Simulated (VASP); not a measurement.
# Te2Mo (l.a) in VASP: single point with LDA

Aim: the single point of Te2Mo (l.a) with LDA.

All numbers are computed with VASP 6.6.1; they aren't measurements. Logs are shortened: lines on timing, memory, paths and dates and some standing lists are left out, and cuts for length are marked.

### 1 The cell of the first run

The cell holds a slab with vacuum, 3 atoms: a = 3.431 Å, b = 3.431 Å, c = 24.960 Å, α = 90.00°, β = 90.00°, γ = 120.00°.

### 2 Single point, LDA

The input, INCAR:

```
SYSTEM = Te2Mo
  ALGO = Normal
  DIPOL = 0.5 0.5 0.371
  EDIFF = 1E-6
  ENCUT = 400
  GGA_COMPAT = .FALSE.
  IDIPOL = 3
  ISIF = 2
  ISMEAR = 0
  LASPH = .TRUE.
  LCHARG = .FALSE.
  LDIPOL = .TRUE.
  LREAL = .FALSE.
  LWAVE = .FALSE.
  NBANDS = 20
  NELM = 120
  NELMDL = -8
  PREC = Accurate
  SIGMA = 0.04
```

The input, KPOINTS:

```
k-points
0
G
  12 12 1
  0 0 0
```

The input, POSCAR:

```
Te2Mo
1.0
    3.4312747211      0.0000000000      0.0000000000
   -1.7156373605      2.9715710758      0.0000000000
    0.0000000000      0.0000000000     24.9600000000
Te Mo
2 1
Direct
    0.6666666667      0.3333333333      0.2987323321
    0.6666666667      0.3333333333      0.4439766595
    0.3333333333      0.6666666667      0.3712018101
```

Potentials or basis: VASP PAW LDA potentials, release 64 (Te, Mo_sv).

On the command line:

```bash
cat potpaw_LDA.64/Te/POTCAR potpaw_LDA.64/Mo_sv/POTCAR > POTCAR
mpirun -np 1 vasp_std > vasp.out
```

OUTCAR:

```text
SYSTEM = Te2Mo
   EDIFF = 1E-6
   ENCUT = 400
   ISIF = 2
   ISMEAR = 0
   LASPH = .TRUE.
   LREAL = .FALSE.
   NELM = 120
   NELMDL = -8
   PREC = Accurate

 ion  position               nearest neighbor table
   1  0.667  0.333  0.299-   3 2.68   3 2.68   3 2.68   2 3.63
   2  0.667  0.333  0.444-   3 2.69   3 2.69   3 2.69   1 3.63
   3  0.333  0.667  0.371-   1 2.68   1 2.68   1 2.68   2 2.69   2 2.69   2 2.69

  LATTYP: Found a hexagonal cell.
 ALAT       =     3.4312747211
 C/A-ratio  =     7.2742645311

  Lattice vectors:

 A1 = (   3.4312747211,   0.0000000000,   0.0000000000)
 A2 = (  -1.7156373605,   2.9715710758,   0.0000000000)
 A3 = (   0.0000000000,   0.0000000000,  24.9600000000)

Analysis of symmetry for initial positions (statically):
=====================================================================
 Subroutine PRICEL returns:
 Original cell was already a primitive cell.

 Routine SETGRP: Setting up the symmetry group for a
 hexagonal supercell.

 Subroutine GETGRP returns: Found  6 space group operations
 (whereof  6 operations were pure point group operations)
 out of a pool of 24 trial point group operations.

The static configuration has the point symmetry C_3v.

Analysis of symmetry for dynamics (positions and initial velocities):
=====================================================================
 Subroutine PRICEL returns:
 Original cell was already a primitive cell.

 Routine SETGRP: Setting up the symmetry group for a
 hexagonal supercell.

 Subroutine GETGRP returns: Found  6 space group operations
 (whereof  6 operations were pure point group operations)
 out of a pool of 24 trial point group operations.

The dynamic configuration has the point symmetry C_3v.

 Subroutine INISYM returns: Found  6 space group operations
 (whereof  6 operations are pure point group operations),
 and found     1 'primitive' translations

----------------------------------------------------------------------------------------

                                     Primitive cell

  volume of cell :     254.4991

  direct lattice vectors                    reciprocal lattice vectors
     3.431274721  0.000000000  0.000000000     0.291436880  0.168261161  0.000000000
    -1.715637360  2.971571076  0.000000000     0.000000000  0.336522323  0.000000000
     0.000000000  0.000000000 24.960000000     0.000000000  0.000000000  0.040064103

  length of vectors
     3.431274721  3.431274721 24.960000000     0.336522323  0.336522323  0.040064103

  position of ions in fractional coordinates (direct lattice)
     0.666666667  0.333333333  0.298732332
     0.666666667  0.333333333  0.443976660
     0.333333333  0.666666667  0.371201810

  ion indices of the primitive-cell ions
   primitive index   ion index
                 1           1
                 2           2
                 3           3

----------------------------------------------------------------------------------------

 KPOINTS: k-points

Automatic generation of k-mesh.
 Grid dimensions read from file:
 generate k-points for:   12   12    1

 Generating k-lattice:

  Cartesian coordinates                     Fractional coordinates (reciprocal lattice)
     0.024286407  0.014021763  0.000000000     0.083333333  0.000000000  0.000000000
     0.000000000  0.028043527  0.000000000     0.000000000  0.083333333  0.000000000
     0.000000000  0.000000000  0.040064103     0.000000000  0.000000000  1.000000000

  Length of vectors
     0.028043527  0.028043527  0.040064103

  Shift w.r.t. Gamma in fractional coordinates (k-lattice)
     0.000000000  0.000000000  0.000000000

 Subroutine IBZKPT returns following result:
 ===========================================

 Found     19 irreducible k-points:

 Following reciprocal coordinates:
            Coordinates               Weight
  0.000000  0.000000  0.000000      1.000000
  0.083333 -0.000000  0.000000      6.000000
  0.166667 -0.000000  0.000000      6.000000
  0.250000 -0.000000  0.000000      6.000000
  0.333333 -0.000000  0.000000      6.000000
  0.416667 -0.000000  0.000000      6.000000
[... 11 lines left out ...]
  0.333333  0.250000  0.000000     12.000000
  0.333333  0.333333  0.000000      2.000000
   k-points           NKPTS =     19   k-points in BZ     NKDIM =     19   number of bands    NBANDS=     20
   number of dos      NEDOS =    301   number of ions     NIONS =      3
   total plane-waves  NPLWV =  96768
   dimension x,y,z NGX =    24 NGY =   24 NGZ =  168
   dimension x,y,z NGXF=    48 NGYF=   48 NGZF=  336
   ions per type =               2   1
   NGX,Y,Z   is equivalent  to a cutoff of  11.63, 11.63, 11.19 a.u.
   NGXF,Y,Z  is equivalent  to a cutoff of  23.26, 23.26, 22.38 a.u.
 SYSTEM =  Te2Mo
   PREC   = accura    normal or accurate (medium, high low for compatibility)
   ISTART =      0    job   : 0-new  1-cont  2-samecut
   ICHARG =      2    charge: 1-file 2-atom 10-const
   ISPIN  =      1    spin polarized calculation?
   LNONCOLLINEAR =      F non collinear calculations
   LSORBIT =      F    spin-orbit coupling
   LASPH  =      T    aspherical Exc in radial PAW
   ENCUT  =  400.0 eV  29.40 Ry    5.42 a.u.   5.60  5.60 40.70*2*pi/ulx,y,z
   NELM   =    120;   NELMIN=  2; NELMDL= -8     # of ELM steps
   EDIFF  = 0.1E-05   stopping-criterion for ELM
   LREAL  =      F    real-space projection
   EDIFFG = 0.1E-04   stopping-criterion for IOM
   NSW    =      0    number of steps for IOM
   IBRION =     -1    ionic relax: 0-MD 1-quasi-New 2-CG
   NFREE  =      0    steps in history (QN), initial steepest desc. (CG)
   ISIF   =      2    stress and relaxation
   ISYM   =      2    0-nonsym 1-usesym 2-fastsym
   POTIM  = 0.5000    time-step for ionic-motion
   TEBEG  =    0.0;   TEEND  =   0.0 temperature during run
   PSTRESS=    0.0 pullay stress
   NELECT =      26.0000    total number of electrons
   NUPDOWN=      -1.0000    fix difference up-down
   EMIN   =  10.00;   EMAX   =-10.00  energy-range for DOS
   EFERMI =   0.00;   METHOD = LEGACY
   ISMEAR =     0;   SIGMA  =   0.04  broadening in eV -4-tet -1-fermi 0-gaus
   EFERMI_NEDOS =   21; number of points for ismear=-14 and -15
   IALGO  =     38    algorithm
   IMIX   =      4    mixing-type and parameters
     AMIX     =   0.40;   BMIX     =  1.00
     AMIX_MAG =   1.60;   BMIX_MAG =  1.00
  volume/ion in A,a.u.               =      84.83       572.48
  Fermi-wavevector in a.u.,A,eV,Ry     =   0.765310  1.446226  7.968918  0.585699
  Thomas-Fermi vector in A             =   1.865402
   LORBIT       =      0    0 simple, 1 ext, 2 COOP (PROOUT), +10 PAW based schemes
   GGA     = CA    functional components
   LHFCALC =     F    Hartree Fock is set to
   AEXX    =    0.0000 exact exchange contribution
   IVDW    =     0    specifies the selected vdW correction
   LEPSILON=     F    determine dielectric tensor
   LRPA    =     F    only Hartree local field effects (RPA)
 non-spin polarized calculation
 Gauss-broadening in eV      SIGMA  =   0.04
  energy-cutoff  :      400.00
  volume of cell :      254.50
 maximum number of plane-waves:      4689
 NGX is ok and might be reduce to    24
   NGX = 11   NGY = 11   NGZ = 81

 number of electron      25.9999999 magnetization

 dipolmoment           0.000000      0.000000     -0.000615 electrons x Angstroem

 Free energy of the ion-electron system (eV)
  ---------------------------------------------------
  ext. energy  EPLUGINS =         0.00000000
  ---------------------------------------------------
  free energy    TOTEN  =       -20.46125070 eV

  energy without entropy =      -20.46125070  energy(sigma->0) =      -20.46125070

 E-fermi :  -0.9968     XC(G=0):  -3.5280

 val. band max:       -1.2970329819   @ k =   0.3333   0.3333   0.0000
 cond. band min:      -0.0227314921   @ k =   0.2500   0.1667   0.0000
 fundamental gap:      1.2743014898
 Fermi energy:        -0.9967919851

 k-point     1 :       0.0000    0.0000    0.0000
  band No.  band energies     occupation
      1     -61.5020      2.00000
      2     -35.9236      2.00000
      3     -35.7075      2.00000
      4     -35.7075      2.00000
      5     -14.2797      2.00000
      6     -13.3175      2.00000
[... 12 lines left out ...]
     19       3.3303      0.00000
     20       3.9507      0.00000

 k-point     2 :       0.0833   -0.0000    0.0000
  band No.  band energies     occupation
      1     -61.5010      2.00000
      2     -35.9208      2.00000
      3     -35.7193      2.00000
      4     -35.7102      2.00000
      5     -14.1720      2.00000
      6     -13.2420      2.00000
[... 12 lines left out ...]
     19       3.4565      0.00000
     20       4.0756      0.00000

 k-point     3 :       0.1667   -0.0000    0.0000
  band No.  band energies     occupation
      1     -61.4984      2.00000
      2     -35.9135      2.00000
      3     -35.7516      2.00000
      4     -35.7176      2.00000
      5     -13.8579      2.00000
      6     -13.0222      2.00000
[... 12 lines left out ...]
     19       3.8199      0.00000
     20       4.4225      0.00000

 k-point     4 :       0.2500   -0.0000    0.0000
  band No.  band energies     occupation
      1     -61.4947      2.00000
      2     -35.9036      2.00000
      3     -35.7955      2.00000
      4     -35.7278      2.00000
      5     -13.3679      2.00000
      6     -12.6811      2.00000
[... 12 lines left out ...]
     19       4.3782      0.00000
     20       4.9834      0.00000

 k-point     5 :       0.3333   -0.0000    0.0000
  band No.  band energies     occupation
      1     -61.4911      2.00000
      2     -35.8935      2.00000
      3     -35.8388      2.00000
      4     -35.7378      2.00000
      5     -12.7690      2.00000
      6     -12.2727      2.00000
[... 12 lines left out ...]
     19       4.7387      0.00000
     20       4.8314      0.00000

 k-point     6 :       0.4167   -0.0000    0.0000
  band No.  band energies     occupation
      1     -61.4885      2.00000
      2     -35.8863      2.00000
      3     -35.8704      2.00000
      4     -35.7453      2.00000
      5     -12.2076      2.00000
      6     -11.9065      2.00000
[... 12 lines left out ...]
     19       4.7000      0.00000
     20       5.1080      0.00000

 k-point     7 :       0.5000   -0.0000    0.0000
  band No.  band energies     occupation
      1     -61.4875      2.00000
      2     -35.8836      2.00000
      3     -35.8820      2.00000
      4     -35.7481      2.00000
      5     -11.9563      2.00000
      6     -11.7510      2.00000
[... 12 lines left out ...]
     19       4.7224      0.00000
     20       5.4539      0.00000
[... 162 lines left out ...]
 k-point    15 :       0.3333    0.1667    0.0000
  band No.  band energies     occupation
      1     -61.4875      2.00000
      2     -35.8836      2.00000
      3     -35.8601      2.00000
      4     -35.7703      2.00000
      5     -12.0214      2.00000
      6     -11.7696      2.00000
[... 12 lines left out ...]
     19       5.5805      0.00000
     20       5.6942      0.00000

 k-point    16 :       0.4167    0.1667    0.0000
  band No.  band energies     occupation
      1     -61.4866      2.00000
      2     -35.8813      2.00000
      3     -35.8677      2.00000
      4     -35.7750      2.00000
      5     -11.7989      2.00000
      6     -11.6280      2.00000
[... 12 lines left out ...]
     19       5.6003      0.00000
     20       5.9183      0.00000

 k-point    17 :       0.2500    0.2500    0.0000
  band No.  band energies     occupation
      1     -61.4875      2.00000
      2     -35.8836      2.00000
      3     -35.8498      2.00000
      4     -35.7808      2.00000
      5     -12.0421      2.00000
      6     -11.7757      2.00000
[... 12 lines left out ...]
     19       5.2536      0.00000
     20       5.7091      0.00000

 k-point    18 :       0.3333    0.2500    0.0000
  band No.  band energies     occupation
      1     -61.4861      2.00000
      2     -35.8799      2.00000
      3     -35.8521      2.00000
      4     -35.7981      2.00000
      5     -11.7081      2.00000
      6     -11.5540      2.00000
[... 12 lines left out ...]
     19       4.8098      0.00000
     20       5.8190      0.00000

 k-point    19 :       0.3333    0.3333    0.0000
  band No.  band energies     occupation
      1     -61.4857      2.00000
      2     -35.8785      2.00000
      3     -35.8395      2.00000
      4     -35.8180      2.00000
      5     -11.5878      2.00000
      6     -11.4695      2.00000
[... 12 lines left out ...]
     19       4.0115      0.00000
     20       5.9916      0.00000

------------------------ aborting loop because EDIFF is reached ----------------------------------------

 vacuum level on the upper side and lower side of the slab       (xc-potential included)        -0.013        -0.002

  FORCE on cell =-STRESS in cart. coord.  units (eV):
  Direction    XX          YY          ZZ          XY          YZ          ZX
  --------------------------------------------------------------------------------------
  -------------------------------------------------------------------------------------
  Total        0.7561897      0.7561897     -0.0723265      0.0000000      0.0000000      0.0000000
  in kB        4.7605282      4.7605282     -0.4553252      0.0000000      0.0000000      0.0000000
  external PRESSURE =       3.0219104 kB  Pullay stress =       0.0000000 kB

 VOLUME and BASIS-vectors are now :
 -----------------------------------------------------------------------------
  energy-cutoff  :      400.00
  volume of cell :      254.50
      direct lattice vectors                 reciprocal lattice vectors
     3.431274721  0.000000000  0.000000000     0.291436880  0.168261161  0.000000000
    -1.715637360  2.971571076  0.000000000     0.000000000  0.336522323  0.000000000
     0.000000000  0.000000000 24.960000000     0.000000000  0.000000000  0.040064103

 POSITION                                       TOTAL-FORCE (eV/Angst)
 -----------------------------------------------------------------------------------
      1.71564      0.99052      7.45636         0.000000     -0.000000     -0.048705
      1.71564      0.99052     11.08166        -0.000000     -0.000000     -0.039571
     -0.00000      1.98105      9.26520        -0.000000      0.000000      0.088277
 -----------------------------------------------------------------------------------
    total drift:                                0.000000     -0.000000     -0.000561

  FREE ENERGIE OF THE ION-ELECTRON SYSTEM (eV)
  ---------------------------------------------------
  free  energy   TOTEN  =       -20.4612506955 eV

  energy  without entropy=      -20.4612506955  energy(sigma->0) =      -20.46125070

 vacuum level on the upper side and lower side of the slab         3.802         3.813
```

Run time: 88 s. Hardware: 1 thread of Intel Xeon Platinum 8375C at 2.90GHz (Ice Lake), shared host; peak memory 0.27 GiB.

What came out:

| Quantity | Value |
| --- | --- |
| Free energy | -20.4613 eV |
| Largest force | 0.088 eV/Å |
| Band gap on the k mesh | 1.27 eV, indirect (least direct gap 1.34 eV) |

Forces on the atoms (eV/Å):
```
Te   0.000  0.000 -0.049
Te   0.000  0.000 -0.040
Mo   0.000  0.000  0.088
```

Levels at points of the mesh, in eV from the valence-band top:
```csv
k point,band 10,band 11,band 12,band 13,band 14,band 15,band 16,band 17
"(0.00, 0.00, 0.00)",-1.58,-0.75,-0.75,-0.72,3.48,3.48,3.79,3.79
"(0.50, 0.00, 0.00)",-2.29,-1.78,-0.79,-0.05,1.68,1.91,3.43,3.95
```

Caveat: spin-orbit coupling is left out, which moves the levels of the heavy elements.
